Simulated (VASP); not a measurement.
# GaN (r.bp) in VASP: single point with PBEsol

Aim: the single point of GaN (r.bp) with PBEsol.

Program: VASP 6.6.1. These are calculated values, not measurements. Logs are shortened: lines on timing, memory, paths and dates and some standing lists are left out, and cuts for length are marked.

**1. The cell of the first run**

The cell holds a slab with vacuum, 2 atoms: a = 3.174 Å, b = 3.174 Å, c = 21.340 Å, α = 90.00°, β = 90.00°, γ = 120.00°.

**2. Single point, PBEsol**

INCAR

```
SYSTEM = GaN
PREC = Accurate ; ENCUT = 520
EDIFF = 1E-6 ; ISMEAR = 0
SIGMA = 0.04 ; LREAL = .False.
LASPH = .True. ; NELM = 120
ALGO = Normal ; ISIF = 2
LWAVE = .False. ; LCHARG = .False.
LDIPOL = .True. ; IDIPOL = 3
DIPOL = 0.5 0.5 0.648 ; GGA = PS
NBANDS = 16 ; GGA_COMPAT = .False.
NELMDL = -8
```

KPOINTS

```
regular mesh
0
Gamma
  12 12 1
  0 0 0
```

POSCAR

```
GaN
1.0
    3.1741876800      0.0000000000      0.0000000000
   -1.5870938400      2.7489271672      0.0000000000
    0.0000000000      0.0000000000     21.3400000000
Ga N
1 1
Direct
    0.3333333333      0.6666666667      0.6474146071
    0.0000000000      0.0000000000      0.6479175704
```

Potentials or basis: VASP PAW PBE potentials, release 64 (Ga_d, N).

Run with:

```
> cat potpaw_PBE.64/Ga_d/POTCAR potpaw_PBE.64/N/POTCAR > POTCAR
> mpirun -np 1 vasp_std > vasp.out
```

OUTCAR:

```text
SYSTEM = GaN
   PREC = Accurate
   ENCUT = 520
   EDIFF = 1E-6
   ISMEAR = 0
   LREAL = .False.
   LASPH = .True.
   NELM = 120
   ISIF = 2
   GGA = PS
   NELMDL = -8

 ion  position               nearest neighbor table
   1  0.333  0.667  0.647-   2 1.83   2 1.83   2 1.83
   2  0.000  0.000  0.648-   1 1.83   1 1.83   1 1.83

  LATTYP: Found a hexagonal cell.
 ALAT       =     3.1741876800
 C/A-ratio  =     6.7229799090

  Lattice vectors:

 A1 = (   3.1741876800,   0.0000000000,   0.0000000000)
 A2 = (  -1.5870938400,   2.7489271672,   0.0000000000)
 A3 = (   0.0000000000,   0.0000000000,  21.3400000000)

Analysis of symmetry for initial positions (statically):
=====================================================================
 Subroutine PRICEL returns:
 Original cell was already a primitive cell.

 Routine SETGRP: Setting up the symmetry group for a
 hexagonal supercell.

 Subroutine GETGRP returns: Found  6 space group operations
 (whereof  6 operations were pure point group operations)
 out of a pool of 24 trial point group operations.

The static configuration has the point symmetry C_3v.

Analysis of symmetry for dynamics (positions and initial velocities):
=====================================================================
 Subroutine PRICEL returns:
 Original cell was already a primitive cell.

 Routine SETGRP: Setting up the symmetry group for a
 hexagonal supercell.

 Subroutine GETGRP returns: Found  6 space group operations
 (whereof  6 operations were pure point group operations)
 out of a pool of 24 trial point group operations.

The dynamic configuration has the point symmetry C_3v.

 Subroutine INISYM returns: Found  6 space group operations
 (whereof  6 operations are pure point group operations),
 and found     1 'primitive' translations

----------------------------------------------------------------------------------------

                                     Primitive cell

  volume of cell :     186.2045

  direct lattice vectors                    reciprocal lattice vectors
     3.174187680  0.000000000  0.000000000     0.315041233  0.181889141  0.000000000
    -1.587093840  2.748927167  0.000000000     0.000000000  0.363778281  0.000000000
     0.000000000  0.000000000 21.340000000     0.000000000  0.000000000  0.046860356

  length of vectors
     3.174187680  3.174187680 21.340000000     0.363778281  0.363778281  0.046860356

  position of ions in fractional coordinates (direct lattice)
     0.333333333  0.666666667  0.647414607
     0.000000000  0.000000000  0.647917570

  ion indices of the primitive-cell ions
   primitive index   ion index
                 1           1
                 2           2

----------------------------------------------------------------------------------------

 KPOINTS: regular mesh

Automatic generation of k-mesh.
 Grid dimensions read from file:
 generate k-points for:   12   12    1

 Generating k-lattice:

  Cartesian coordinates                     Fractional coordinates (reciprocal lattice)
     0.026253436  0.015157428  0.000000000     0.083333333 -0.000000000  0.000000000
     0.000000000  0.030314857  0.000000000     0.000000000  0.083333333  0.000000000
     0.000000000  0.000000000  0.046860356     0.000000000  0.000000000  1.000000000

  Length of vectors
     0.030314857  0.030314857  0.046860356

  Shift w.r.t. Gamma in fractional coordinates (k-lattice)
     0.000000000  0.000000000  0.000000000

 Subroutine IBZKPT returns following result:
 ===========================================

 Found     19 irreducible k-points:

 Following reciprocal coordinates:
            Coordinates               Weight
  0.000000  0.000000  0.000000      1.000000
  0.083333 -0.000000  0.000000      6.000000
  0.166667 -0.000000  0.000000      6.000000
  0.250000 -0.000000  0.000000      6.000000
  0.333333 -0.000000  0.000000      6.000000
  0.416667 -0.000000  0.000000      6.000000
[... 11 lines left out ...]
  0.333333  0.250000  0.000000     12.000000
  0.333333  0.333333  0.000000      2.000000
   k-points           NKPTS =     19   k-points in BZ     NKDIM =     19   number of bands    NBANDS=     16
   number of dos      NEDOS =    301   number of ions     NIONS =      2
   total plane-waves  NPLWV =  92160
   dimension x,y,z NGX =    24 NGY =   24 NGZ =  160
   dimension x,y,z NGXF=    48 NGYF=   48 NGZF=  320
   ions per type =               1   1
   NGX,Y,Z   is equivalent  to a cutoff of  12.57, 12.57, 12.46 a.u.
   NGXF,Y,Z  is equivalent  to a cutoff of  25.14, 25.14, 24.93 a.u.
 SYSTEM =  GaN
   PREC   = accura    normal or accurate (medium, high low for compatibility)
   ISTART =      0    job   : 0-new  1-cont  2-samecut
   ICHARG =      2    charge: 1-file 2-atom 10-const
   ISPIN  =      1    spin polarized calculation?
   LNONCOLLINEAR =      F non collinear calculations
   LSORBIT =      F    spin-orbit coupling
   LASPH  =      T    aspherical Exc in radial PAW
   ENCUT  =  520.0 eV  38.22 Ry    6.18 a.u.   5.90  5.90 39.68*2*pi/ulx,y,z
   NELM   =    120;   NELMIN=  2; NELMDL= -8     # of ELM steps
   EDIFF  = 0.1E-05   stopping-criterion for ELM
   LREAL  =      F    real-space projection
   EDIFFG = 0.1E-04   stopping-criterion for IOM
   NSW    =      0    number of steps for IOM
   IBRION =     -1    ionic relax: 0-MD 1-quasi-New 2-CG
   NFREE  =      0    steps in history (QN), initial steepest desc. (CG)
   ISIF   =      2    stress and relaxation
   ISYM   =      2    0-nonsym 1-usesym 2-fastsym
   POTIM  = 0.5000    time-step for ionic-motion
   TEBEG  =    0.0;   TEEND  =   0.0 temperature during run
   PSTRESS=    0.0 pullay stress
   NELECT =      18.0000    total number of electrons
   NUPDOWN=      -1.0000    fix difference up-down
   EMIN   =  10.00;   EMAX   =-10.00  energy-range for DOS
   EFERMI =   0.00;   METHOD = LEGACY
   ISMEAR =     0;   SIGMA  =   0.04  broadening in eV -4-tet -1-fermi 0-gaus
   EFERMI_NEDOS =   21; number of points for ismear=-14 and -15
   IALGO  =     38    algorithm
   IMIX   =      4    mixing-type and parameters
     AMIX     =   0.40;   BMIX     =  1.00
     AMIX_MAG =   1.60;   BMIX_MAG =  1.00
  volume/ion in A,a.u.               =      93.10       628.29
  Fermi-wavevector in a.u.,A,eV,Ry     =   0.751338  1.419824  7.680616  0.564509
  Thomas-Fermi vector in A             =   1.848297
   LORBIT       =      0    0 simple, 1 ext, 2 COOP (PROOUT), +10 PAW based schemes
   GGA     = PS    functional components
   LHFCALC =     F    Hartree Fock is set to
   AEXX    =    0.0000 exact exchange contribution
   IVDW    =     0    specifies the selected vdW correction
   LEPSILON=     F    determine dielectric tensor
   LRPA    =     F    only Hartree local field effects (RPA)
 non-spin polarized calculation
 Gauss-broadening in eV      SIGMA  =   0.04
  energy-cutoff  :      520.00
  volume of cell :      186.20
 maximum number of plane-waves:      5040
 NGX is ok and might be reduce to    24
   NGX = 11   NGY = 11   NGZ = 79

 dipolmoment           0.000000      0.000000     -0.000000 electrons x Angstroem

 number of electron      18.0000002 magnetization

 dipolmoment           0.000000      0.000000      0.003119 electrons x Angstroem

 Free energy of the ion-electron system (eV)
  ---------------------------------------------------
  ext. energy  EPLUGINS =         0.00000000
  ---------------------------------------------------
  free energy    TOTEN  =       -12.25474398 eV

  energy without entropy =      -12.25474398  energy(sigma->0) =      -12.25474398

 E-fermi :  -3.9304     XC(G=0):  -2.0971

 val. band max:       -4.1361348329   @ k =   0.3333   0.3333   0.0000
 cond. band min:      -1.7524263962   @ k =   0.0000   0.0000   0.0000
 fundamental gap:      2.3837084367
 Fermi energy:        -3.9304008443

 k-point     1 :       0.0000    0.0000    0.0000
  band No.  band energies     occupation
      1     -19.5275      2.00000
      2     -17.4432      2.00000
      3     -17.4432      2.00000
      4     -17.1411      2.00000
      5     -17.1411      2.00000
      6     -16.4846      2.00000
[... 8 lines left out ...]
     15       3.0122      0.00000
     16       3.3670      0.00000

 k-point     2 :       0.0833   -0.0000    0.0000
  band No.  band energies     occupation
      1     -19.4694      2.00000
      2     -17.4456      2.00000
      3     -17.4214      2.00000
      4     -17.1508      2.00000
      5     -17.1425      2.00000
      6     -16.4496      2.00000
[... 8 lines left out ...]
     15       3.1700      0.00000
     16       3.4336      0.00000

 k-point     3 :       0.1667   -0.0000    0.0000
  band No.  band energies     occupation
      1     -19.3142      2.00000
      2     -17.4447      2.00000
      3     -17.3609      2.00000
      4     -17.1771      2.00000
      5     -17.1463      2.00000
      6     -16.3385      2.00000
[... 8 lines left out ...]
     15       3.6086      0.00000
     16       3.6260      0.00000

 k-point     4 :       0.2500   -0.0000    0.0000
  band No.  band energies     occupation
      1     -19.1169      2.00000
      2     -17.4245      2.00000
      3     -17.2759      2.00000
      4     -17.2121      2.00000
      5     -17.1514      2.00000
      6     -16.1326      2.00000
[... 8 lines left out ...]
     15       3.9682      0.00000
     16       4.1573      0.00000
[... 229 lines left out ...]
 k-point    17 :       0.2500    0.2500    0.0000
  band No.  band energies     occupation
      1     -18.7854      2.00000
      2     -17.3929      2.00000
      3     -17.2579      2.00000
      4     -17.1832      2.00000
      5     -17.1165      2.00000
      6     -15.2803      2.00000
[... 8 lines left out ...]
     15       5.6348      0.00000
     16       5.6566      0.00000

 k-point    18 :       0.3333    0.2500    0.0000
  band No.  band energies     occupation
      1     -18.7351      2.00000
      2     -17.3789      2.00000
      3     -17.2621      2.00000
      4     -17.1927      2.00000
      5     -17.1039      2.00000
      6     -15.0078      2.00000
[... 8 lines left out ...]
     15       6.4768      0.00000
     16       6.6098      0.00000

 k-point    19 :       0.3333    0.3333    0.0000
  band No.  band energies     occupation
      1     -18.7138      2.00000
      2     -17.3804      2.00000
      3     -17.2593      2.00000
      4     -17.2006      2.00000
      5     -17.1038      2.00000
      6     -14.8942      2.00000
[... 8 lines left out ...]
     15       7.3056      0.00000
     16       7.6550      0.00000

------------------------ aborting loop because EDIFF is reached ----------------------------------------

 vacuum level on the upper side and lower side of the slab       (xc-potential included)         0.015        -0.048

  FORCE on cell =-STRESS in cart. coord.  units (eV):
  Direction    XX          YY          ZZ          XY          YZ          ZX
  --------------------------------------------------------------------------------------
  -------------------------------------------------------------------------------------
  Total        0.1836053      0.1836053     -0.0147875      0.0000000     -0.0000000      0.0000000
  in kB        1.5798129      1.5798129     -0.1272371      0.0000000     -0.0000000      0.0000000
  external PRESSURE =       1.0107962 kB  Pullay stress =       0.0000000 kB

 VOLUME and BASIS-vectors are now :
 -----------------------------------------------------------------------------
  energy-cutoff  :      520.00
  volume of cell :      186.20
      direct lattice vectors                 reciprocal lattice vectors
     3.174187680  0.000000000  0.000000000     0.315041233  0.181889141  0.000000000
    -1.587093840  2.748927167  0.000000000     0.000000000  0.363778281  0.000000000
     0.000000000  0.000000000 21.340000000     0.000000000  0.000000000  0.046860356

 POSITION                                       TOTAL-FORCE (eV/Angst)
 -----------------------------------------------------------------------------------
     -0.00000      1.83262     13.81583         0.000000     -0.000000      0.040694
      0.00000      0.00000     13.82656        -0.000000      0.000000     -0.040694
 -----------------------------------------------------------------------------------
    total drift:                               -0.000006      0.000004      0.000694

  FREE ENERGIE OF THE ION-ELECTRON SYSTEM (eV)
  ---------------------------------------------------
  free  energy   TOTEN  =       -12.2547439753 eV

  energy  without entropy=      -12.2547439753  energy(sigma->0) =      -12.25474398

 vacuum level on the upper side and lower side of the slab         1.271         1.207
```

Run time: 2.1 min. Hardware: 1 thread of Intel Xeon Platinum 8375C at 2.90GHz (Ice Lake), shared host; peak memory 0.28 GiB.

What came out:

```
Free energy            : -12.2547 eV
Largest force          : 0.041 eV/Å
Band gap on the k mesh : 2.38 eV, indirect (least direct gap 2.62 eV)
```

Forces on the atoms (eV/Å):
```
Ga   0.000  0.000  0.041
N    0.000  0.000 -0.041
```

Levels at points of the mesh, in eV from the valence-band top:
| k point | band 6 | band 7 | band 8 | band 9 | band 10 | band 11 | band 12 | band 13 |
| --- | --- | --- | --- | --- | --- | --- | --- | --- |
| (0.00, 0.00, 0.00) | -12.35 | -2.71 | -0.23 | -0.23 | 2.38 | 4.94 | 5.24 | 5.74 |
| (0.50, 0.00, 0.00) | -11.16 | -6.22 | -2.12 | -0.36 | 4.80 | 5.43 | 8.44 | 9.47 |

Caveat: the PAW data sets were made with another functional, which shifts forces and pressure a little.
